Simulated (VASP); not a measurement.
# Ga7FeP8 in VASP: single point with PBEsol+U

Aim: the single point of Ga7FeP8 with PBEsol+U.

Program: VASP 6.6.1. These are calculated values, not measurements. Logs are shortened: lines on timing, memory, paths and dates and some standing lists are left out, and cuts for length are marked.

**1. The cell of the first run**

The typed cell holds 16 atoms: a = 7.708 Å, b = 7.708 Å, c = 7.708 Å, α = 60.00°, β = 60.00°, γ = 60.00°.

**2. Single point, PBEsol+U, collinear spin, ferromagnetic start**

INCAR reads:

```
  ALGO = Normal
  EDIFF = 1E-6
  ENCUT = 600
  GGA = PS
  GGA_COMPAT = False
  ISIF = 2
  ISMEAR = 0
  ISPIN = 2
  KPAR = 4
  LASPH = True
  LCHARG = True
  LDAU = True
  LDAUJ = 0 0 0
  LDAUL = 2 -1 -1
  LDAUPRINT = 1
  LDAUTYPE = 2
  LDAUU = 4 0 0
  LMAXMIX = 4
  LORBIT = 11
  LREAL = False
  LVHAR = True
  LWAVE = False
  MAGMOM = 3.67 0.01 0.01 0.01 0.01 0.01 0.01 0 0.03 0.04 0.03 -0.01 0.05 0 0 0
  NBANDS = 88
  NELM = 200
  PREC = Accurate
  SIGMA = 0.05
```

KPOINTS reads:

```
k-points
0
Gamma
  3 3 3
```

POSCAR reads:

```
Ga7FeP8
1.0
    0.0000000000      5.4505000000      5.4505000000
    5.4505000000      0.0000000000      5.4505000000
    5.4505000000      5.4505000000      0.0000000000
Fe Ga P
1 7 8
Direct
    0.0034223365      0.0000092587      0.9999156095
    0.9994315027      0.9995427891      0.5013451251
    0.9994694136      0.5014708916      0.9993929896
    0.0014122830      0.4982643370      0.4981364064
    0.5003906376      0.0012752698      0.0012052425
    0.4991742872      0.0013415154      0.4985142042
    0.4992288192      0.4986452316      0.0011864580
    0.5006362559      0.5003563451      0.5002754985
    0.1256583890      0.1269962200      0.1268733909
    0.1248008390      0.1239273625      0.6270685314
    0.1248256761      0.6271573686      0.1237962689
    0.1254889721      0.6244861407      0.6243184980
    0.6298512762      0.1241399407      0.1240124551
    0.6245222777      0.1251892155      0.6256069512
    0.6245337680      0.6257011122      0.1250856758
    0.6256611011      0.6253735727      0.6252363154
```

Potentials or basis: VASP PAW PBE potentials, release 64 (Fe, Ga_d, P).

Started as:

```sh
$ cat potpaw_PBE.64/Fe/POTCAR potpaw_PBE.64/Ga_d/POTCAR potpaw_PBE.64/P/POTCAR > POTCAR
$ mpirun -np 4 vasp_std > vasp.out
```

OUTCAR:

```text
EDIFF = 1E-6
   ENCUT = 600
   GGA = PS
   ISIF = 2
   ISMEAR = 0
   ISPIN = 2
   LASPH = True
   LORBIT = 11
   LREAL = False
   NELM = 200
   PREC = Accurate

 ion  position               nearest neighbor table
   1  0.003  0.000  1.000-  10 2.35  11 2.35  13 2.35   9 2.37
   2  0.999  1.000  0.501-   9 2.36  14 2.36  12 2.36  10 2.36
   3  0.999  0.501  0.999-   9 2.36  15 2.36  12 2.36  11 2.36
   4  0.001  0.498  0.498-  10 2.36  11 2.36  16 2.36  12 2.37
   5  0.500  0.001  0.001-   9 2.36  13 2.36  15 2.36  14 2.36
   6  0.499  0.001  0.499-  10 2.36  13 2.36  16 2.37  14 2.37
[... 8 lines left out ...]
  15  0.625  0.626  0.125-   3 2.36   8 2.36   5 2.36   7 2.37
  16  0.626  0.625  0.625-   8 2.36   4 2.36   7 2.37   6 2.37

  LATTYP: Found a face centered cubic cell.
 ALAT       =    10.9010000000

  Lattice vectors:

 A1 = (   0.0000000000,   5.4505000000,   5.4505000000)
 A2 = (   5.4505000000,   0.0000000000,   5.4505000000)
 A3 = (   5.4505000000,   5.4505000000,   0.0000000000)

Analysis of symmetry for initial positions (statically):
=====================================================================
 Subroutine PRICEL returns:
 Original cell was already a primitive cell.

 Routine SETGRP: Setting up the symmetry group for a
 face centered cubic supercell.

 Subroutine GETGRP returns: Found  1 space group operations
 (whereof  1 operations were pure point group operations)
 out of a pool of 48 trial point group operations.

The static configuration has the point symmetry C_1 .

Analysis of symmetry for dynamics (positions and initial velocities):
=====================================================================
 Subroutine PRICEL returns:
 Original cell was already a primitive cell.

 Routine SETGRP: Setting up the symmetry group for a
 face centered cubic supercell.

 Subroutine GETGRP returns: Found  1 space group operations
 (whereof  1 operations were pure point group operations)
 out of a pool of 48 trial point group operations.

The dynamic configuration has the point symmetry C_1 .

Analysis of structural, dynamic, and magnetic symmetry:
=====================================================================
 Subroutine PRICEL returns:
 Original cell was already a primitive cell.

 Routine SETGRP: Setting up the symmetry group for a
 face centered cubic supercell.

 Subroutine GETGRP returns: Found  1 space group operations
 (whereof  1 operations were pure point group operations)
 out of a pool of 48 trial point group operations.

The overall configuration has the point symmetry C_1 .

 Subroutine INISYM returns: Found  1 space group operations
 (whereof  1 operations are pure point group operations),
 and found     1 'primitive' translations

----------------------------------------------------------------------------------------

                                     Primitive cell

  volume of cell :     323.8464

  direct lattice vectors                    reciprocal lattice vectors
     0.000000000  5.450500000  5.450500000    -0.091734703  0.091734703  0.091734703
     5.450500000  0.000000000  5.450500000     0.091734703 -0.091734703  0.091734703
     5.450500000  5.450500000  0.000000000     0.091734703  0.091734703 -0.091734703

  length of vectors
     7.708171022  7.708171022  7.708171022     0.158889167  0.158889167  0.158889167

  position of ions in fractional coordinates (direct lattice)
     0.003422337  0.000009259  0.999915610
     0.999431503  0.999542789  0.501345125
     0.999469414  0.501470892  0.999392990
     0.001412283  0.498264337  0.498136406
     0.500390638  0.001275270  0.001205242
     0.499174287  0.001341515  0.498514204
[... 8 lines left out ...]
     0.624533768  0.625701112  0.125085676
     0.625661101  0.625373573  0.625236315

  ion indices of the primitive-cell ions
   primitive index   ion index
                 1           1
                 2           2
                 3           3
                 4           4
                 5           5
                 6           6
[... 8 lines left out ...]
                15          15
                16          16

[... 68 lines left out ...]
   POTIM  = 0.5000    time-step for ionic-motion
   TEBEG  =    0.0;   TEEND  =   0.0 temperature during run
   PSTRESS=    0.0 pullay stress
   NELECT =     139.0000    total number of electrons
   NUPDOWN=      -1.0000    fix difference up-down
   EMIN   =  10.00;   EMAX   =-10.00  energy-range for DOS
   EFERMI =   0.00;   METHOD = LEGACY
   ISMEAR =     0;   SIGMA  =   0.05  broadening in eV -4-tet -1-fermi 0-gaus
   EFERMI_NEDOS =   21; number of points for ismear=-14 and -15
   IALGO  =     38    algorithm
   IMIX   =      4    mixing-type and parameters
     AMIX     =   0.40;   BMIX     =  1.00
     AMIX_MAG =   1.60;   BMIX_MAG =  1.00
  volume/ion in A,a.u.               =      20.24       136.59
  Fermi-wavevector in a.u.,A,eV,Ry     =   1.234905  2.333631 20.748741  1.524989
  Thomas-Fermi vector in A             =   2.369576
   LORBIT       =     11    0 simple, 1 ext, 2 COOP (PROOUT), +10 PAW based schemes
 LDA+U is selected, type is set to LDAUTYPE =  2
   angular momentum for each species LDAUL =     2   -1   -1
   U (eV)           for each species LDAUU =   4.0  0.0  0.0
   J (eV)           for each species LDAUJ =   0.0  0.0  0.0
   GGA     = PS    functional components
   LHFCALC =     F    Hartree Fock is set to
   AEXX    =    0.0000 exact exchange contribution
   IVDW    =     0    specifies the selected vdW correction
   LEPSILON=     F    determine dielectric tensor
   LRPA    =     F    only Hartree local field effects (RPA)
 spin polarized calculation
 Gauss-broadening in eV      SIGMA  =   0.05
  energy-cutoff  :      600.00
  volume of cell :      323.85
 maximum number of plane-waves:     10849
 NGX is ok and might be reduce to    64

atom =   1  type =  1  l = 2

 onsite density matrix

spin component  1

  0.9608 -0.0004 -0.0003  0.0003 -0.0000
 -0.0004  0.9602  0.0000 -0.0005 -0.0001
 -0.0003  0.0000  0.9502  0.0002  0.0000
  0.0003 -0.0005  0.0002  0.9605  0.0003
 -0.0000 -0.0001  0.0000  0.0003  0.9502

spin component  2

  0.3609 -0.0035 -0.0006 -0.0068 -0.0000
 -0.0035  0.3636 -0.0022 -0.0025  0.0039
 -0.0006 -0.0022  0.0466  0.0002 -0.0002
 -0.0068 -0.0025  0.0002  0.3637  0.0004
 -0.0000  0.0039 -0.0002  0.0004  0.0470

 occupancies and eigenvectors

  o =  0.0465  v =  0.0000  0.0000  0.0000  0.0000  0.0000  0.0016  0.0013  0.9079 -0.0012  0.4192      0.0000  0.0000  0.0000  0.0000  0.0000  0.0000  0.0000  0.0000  0.0000  0.0000
  o =  0.0470  v =  0.0000  0.0000  0.0000  0.0000  0.0000 -0.0009 -0.0140 -0.4192 -0.0011  0.9078      0.0000  0.0000  0.0000  0.0000  0.0000  0.0000  0.0000  0.0000  0.0000  0.0000
  o =  0.3535  v =  0.0000  0.0000  0.0000  0.0000  0.0000  0.7196  0.3902 -0.0038  0.5743  0.0057      0.0000  0.0000  0.0000  0.0000  0.0000  0.0000  0.0000  0.0000  0.0000  0.0000
  o =  0.3655  v =  0.0000  0.0000  0.0000  0.0000  0.0000 -0.2566  0.9179 -0.0062 -0.3023  0.0107      0.0000  0.0000  0.0000  0.0000  0.0000  0.0000  0.0000  0.0000  0.0000  0.0000
  o =  0.3693  v =  0.0000  0.0000  0.0000  0.0000  0.0000 -0.6452  0.0701  0.0012  0.7608  0.0019      0.0000  0.0000  0.0000  0.0000  0.0000  0.0000  0.0000  0.0000  0.0000  0.0000
  o =  0.9502  v = -0.0190  0.0073 -0.6643 -0.0073  0.7471  0.0000  0.0000  0.0000  0.0000  0.0000      0.0000  0.0000  0.0000  0.0000  0.0000  0.0000  0.0000  0.0000  0.0000  0.0000
  o =  0.9502  v = -0.0243 -0.0011 -0.7466  0.0294 -0.6642  0.0000  0.0000  0.0000  0.0000  0.0000      0.0000  0.0000  0.0000  0.0000  0.0000  0.0000  0.0000  0.0000  0.0000  0.0000
  o =  0.9599  v =  0.1355  0.8437  0.0081  0.5193  0.0074  0.0000  0.0000  0.0000  0.0000  0.0000      0.0000  0.0000  0.0000  0.0000  0.0000  0.0000  0.0000  0.0000  0.0000  0.0000
  o =  0.9604  v =  0.7149  0.2795 -0.0318 -0.6398 -0.0191  0.0000  0.0000  0.0000  0.0000  0.0000      0.0000  0.0000  0.0000  0.0000  0.0000  0.0000  0.0000  0.0000  0.0000  0.0000
  o =  0.9613  v = -0.6852  0.4583  0.0132 -0.5657 -0.0156  0.0000  0.0000  0.0000  0.0000  0.0000      0.0000  0.0000  0.0000  0.0000  0.0000  0.0000  0.0000  0.0000  0.0000  0.0000

 number of electron     139.0000011 magnetization       4.7773293

 Free energy of the ion-electron system (eV)
  ---------------------------------------------------
  ext. energy  EPLUGINS =         0.00000000
  ---------------------------------------------------
  free energy    TOTEN  =       -80.39574334 eV

  energy without entropy =      -80.39030310  energy(sigma->0) =      -80.39302322

 E-fermi :   4.6258     XC(G=0):  -9.9982

 val. band max:        4.4129136773   @ k =   0.3333   0.0000   0.0000
 cond. band min:       4.6405957375   @ k =   0.0000  -0.3333   0.3333
 fundamental gap:      0.2276820602
 Fermi energy:         4.6258444356

 spin component 1

 k-point     1 :       0.0000    0.0000    0.0000
  band No.  band energies     occupation
      1     -10.2240      1.00000
      2     -10.2237      1.00000
      3     -10.2234      1.00000
      4     -10.2039      1.00000
      5     -10.1825      1.00000
      6     -10.1820      1.00000
[... 1165 lines left out ...]
     80       8.5115      0.00000
     81       8.6771      0.00000
 Fermi energy:         4.6258444356

 spin component 2

 k-point     1 :       0.0000    0.0000    0.0000
  band No.  band energies     occupation
      1     -10.2175      1.00000
      2     -10.2170      1.00000
      3     -10.2165      1.00000
      4     -10.1942      1.00000
      5     -10.1686      1.00000
      6     -10.1681      1.00000
[... 1165 lines left out ...]
     80       8.5757      0.00000
     81       8.7801      0.00000
 [bands above 81 left out]

------------------------ aborting loop because EDIFF is reached ----------------------------------------

  FORCE on cell =-STRESS in cart. coord.  units (eV):
  Direction    XX          YY          ZZ          XY          YZ          ZX
  --------------------------------------------------------------------------------------
  -------------------------------------------------------------------------------------
  Total       -1.3521356     -1.3468928     -1.3467336     -0.1454373     -0.1633007     -0.1409682
  in kB       -6.6894717     -6.6635335     -6.6627461     -0.7195272     -0.8079039     -0.6974175
  external PRESSURE =      -6.6719171 kB  Pullay stress =       0.0000000 kB

 VOLUME and BASIS-vectors are now :
 -----------------------------------------------------------------------------
  energy-cutoff  :      600.00
  volume of cell :      323.85
      direct lattice vectors                 reciprocal lattice vectors
     0.000000000  5.450500000  5.450500000    -0.091734703  0.091734703  0.091734703
     5.450500000  0.000000000  5.450500000     0.091734703 -0.091734703  0.091734703
     5.450500000  5.450500000  0.000000000     0.091734703  0.091734703 -0.091734703

 POSITION                                       TOTAL-FORCE (eV/Angst)
 -----------------------------------------------------------------------------------
      5.45009      5.46869      0.01870         0.094890      0.054169      0.054538
      8.18059      8.17998     10.89541         0.005680      0.009521      0.009031
      8.18046     10.89480      8.18088         0.005363      0.008010      0.008645
      5.43088      2.72279      2.72349         0.112065      0.014798      0.015144
      0.01352      2.73395      2.73433        -0.035342     -0.007183     -0.005832
      2.72446      5.43790      2.72806         0.002632      0.106136      0.007990
[... 8 lines left out ...]
      4.09216      4.08580      6.81441        -0.001032     -0.015496     -0.012296
      6.81645      6.81802      6.81876        -0.006260     -0.009732     -0.009251
 -----------------------------------------------------------------------------------
    total drift:                                0.000108     -0.000310     -0.000396

  FREE ENERGIE OF THE ION-ELECTRON SYSTEM (eV)
  ---------------------------------------------------
  free  energy   TOTEN  =       -80.3957433375 eV

  energy  without entropy=      -80.3903030957  energy(sigma->0) =      -80.39302322

 total charge

# of ion       s       p       d       tot
------------------------------------------
    1        0.459   0.490   5.943   6.892
    2        0.865   0.848  10.012  11.724
    3        0.865   0.848  10.012  11.724
    4        0.865   0.846  10.011  11.722
    5        0.864   0.846  10.011  11.722
    6        0.865   0.845  10.011  11.721
[... 8 lines left out ...]
   15        1.017   1.506   0.000   2.523
   16        1.017   1.505   0.000   2.522
--------------------------------------------------
tot         14.661  18.478  76.024 109.163

 magnetization (x)

# of ion       s       p       d       tot
------------------------------------------
    1        0.033   0.114   3.597   3.745
    2        0.004   0.014   0.005   0.023
    3        0.004   0.014   0.005   0.023
    4        0.005   0.015   0.005   0.024
    5        0.004   0.014   0.005   0.023
    6        0.005   0.015   0.005   0.025
[... 8 lines left out ...]
   15        0.000   0.002   0.000   0.002
   16        0.000   0.002   0.000   0.002
--------------------------------------------------
tot          0.094   0.481   3.626   4.200
```

Wall time 20 min (4 MPI ranks of Intel Xeon Platinum 8259CL at 2.50GHz (Skylake/Cascade Lake), shared host); peak memory 1.3 GiB.

Results:

- Free energy: -80.3957 eV
- Pressure: -0.7 GPa
- Largest force: 0.226 eV/Å
- Net moment: 4.78 μB per cell
- Site moments: Fe +3.75; Ga +0.02, +0.03, +0.00 (each value once); P +0.08, +0.07, +0.00 (each value once) μB
- Valence electrons inside the program's atomic spheres: Fe 6.89; Ga 11.72, 11.73 (each value once); P 2.53, 2.52 (each value once)

Forces in eV/Å, atoms in the order of the input:
```
Fe   0.095  0.054  0.055
Ga   0.006  0.010  0.009
Ga   0.005  0.008  0.009
Ga   0.112  0.015  0.015
Ga  -0.035 -0.007 -0.006
Ga   0.003  0.106  0.008
Ga   0.003  0.007  0.104
Ga  -0.002  0.004  0.005
P   -0.154 -0.117 -0.117
P    0.006  0.008 -0.034
P    0.007 -0.033  0.009
P   -0.009 -0.017 -0.019
P   -0.029  0.001  0.001
P   -0.001 -0.013 -0.017
P   -0.001 -0.015 -0.012
P   -0.006 -0.010 -0.009
```

Stress tensor (GPa, compression positive):
```
-0.67 -0.07 -0.07
-0.07 -0.67 -0.08
-0.07 -0.08 -0.67
```

Levels at points of the mesh, in eV from the Fermi level:
Spin up:
```
           k point  band 70  band 71  band 72  band 73  band 74  band 75
(0.00, 0.00, 0.00)     0.11     0.11     0.14     1.35     1.36     1.37
```
Spin down:
```tsv
k point	band 63	band 64	band 65	band 66	band 67	band 68	band 69	band 70	band 71	band 72
(0.00, 0.00, 0.00)	-1.26	-1.26	-0.58	-0.58	-0.58	0.47	0.48	1.03	1.03	1.05
```

Eigenvalues of the final occupation matrices:
```tsv
site	spin	trace	eigenvalues
site 1 d	1	4.78	0.95 0.95 0.96 0.96 0.96
site 1 d	2	1.18	0.05 0.05 0.35 0.37 0.37
```

Caveat: the PAW data sets were made with another functional, which shifts forces and pressure a little; a cell with one magnetic atom can't hold antiferromagnetic order, which such compounds often take; the U is typed as a test and isn't derived for this compound. The state reached can hang on the start; a lower one may exist.
